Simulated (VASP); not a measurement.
A run of VASP 6.6.1 is set up as follows.

File INCAR:

```
SYSTEM = CoO
ALGO = Normal ; EDIFF = 1E-6
ENCUT = 600 ; GGA = PE
GGA_COMPAT = .False. ; ISIF = 2
ISMEAR = 0 ; ISPIN = 2
LASPH = .True. ; LCHARG = .False.
LDAU = .True. ; LDAUJ = 0.7 0
LDAUL = 2 -1 ; LDAUPRINT = 1
LDAUTYPE = 1 ; LDAUU = 7 0
LMAXMIX = 4 ; LORBIT = 11
LREAL = .False. ; LWAVE = .False.
MAGMOM = 2.92 0.14 ; NBANDS = 18
NELM = 200 ; PREC = Accurate
SIGMA = 0.05
```

Contents of KPOINTS:

```
k-points
0
Gamma
  8 8 7
  0 0 0
```

File POSCAR:

```
CoO
1.0
    2.8562992300      0.0000000000      0.0000000000
   -1.4281496100      2.4736276900      0.0000000000
    0.0000000000      0.0000000000      2.7876065300
Co O
1 1
Direct
    0.0000000000      0.0000000000      0.0000000000
    0.6666666667      0.3333333333      0.5000000000
```

Potentials or basis: VASP PAW PBE potentials, release 64 (Co, O).

The run is started by

```console
$ cat potpaw_PBE.64/Co/POTCAR potpaw_PBE.64/O/POTCAR > POTCAR
$ mpirun -np 1 vasp_std > vasp.out
```

Q: Predict the pressure.

A: -5.5 GPa.

Q: Estimate the site moments.

A: Co +2.79; O +0.23 μB.

Stress tensor (GPa, compression positive):
```
 -1.88   0.00   0.00
  0.00  -1.88   0.00
  0.00   0.00 -12.78
```

Caveat: the stress differs along the axes, from -13 to -2 GPa; a cell with one magnetic atom can't hold antiferromagnetic order, which such compounds often take. The state reached can hang on the start; a lower one may exist.

The PBE+U single point behind this (2 atoms in its input) took 24 s of wall time on one MPI rank of Intel Xeon 8481C. The host was shared with other jobs, which can slow a run.
